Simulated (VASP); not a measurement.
Here is a VASP 6.6.1 calculation.

The input INCAR:

```
  PREC = Accurate
  ENCUT = 520
  EDIFF = 1E-7
  ISMEAR = 0
  SIGMA = 0.01
  LREAL = False
  LASPH = True
  NELM = 60
  ALGO = Normal
  ISIF = 2
  LWAVE = False
  LCHARG = True
  LDIPOL = True
  IDIPOL = 3
  DIPOL = 0.5 0.5 0.303
  GGA = PE
  LELF = True
  LVHAR = True
  LVACPOTAV = True
  NBANDS = 18
```

The input KPOINTS:

```
regular mesh
0
Gamma
  12 12 1
```

File POSCAR:

```
HfO2
1.0
    3.0960359904      0.0000000000      0.0000000000
   -1.5480179952      2.6812458187      0.0000000000
    0.0000000000      0.0000000000     29.6840926408
Hf O
1 2
Direct
    0.3333333333      0.6666666667      0.3031926934
    0.6666666667      0.3333333333      0.3420346237
    0.6666666667      0.3333333333      0.2643507632
```

Potentials or basis: VASP PAW PBE potentials, release 64 (Hf_pv, O).

Launch:

```bash
$ cat potpaw_PBE.64/Hf_pv/POTCAR potpaw_PBE.64/O/POTCAR > POTCAR
$ mpirun -np 1 vasp_std > vasp.out
```

Task: Predict the band gap on the k mesh.

Result: 2.02 eV (least direct gap 2.12 eV).

Task: Predict the largest force.

Result: 0.286 eV/Å.

Task: What does it give for the ionisation potential of the upper face?

Result: 8.15 eV.

Forces in eV/Å, atoms in the order of the input:
```
Hf   0.000  0.000  0.000
O    0.000  0.000  0.286
O    0.000  0.000 -0.286
```

Caveat: spin-orbit coupling is left out, which moves the levels of the heavy elements.

Run time: the PBE single point behind this (3 atoms in its input) needed 4.4 min of wall time on one MPI rank of Intel Xeon 8259CL. The host was shared with other jobs, which can slow a run.
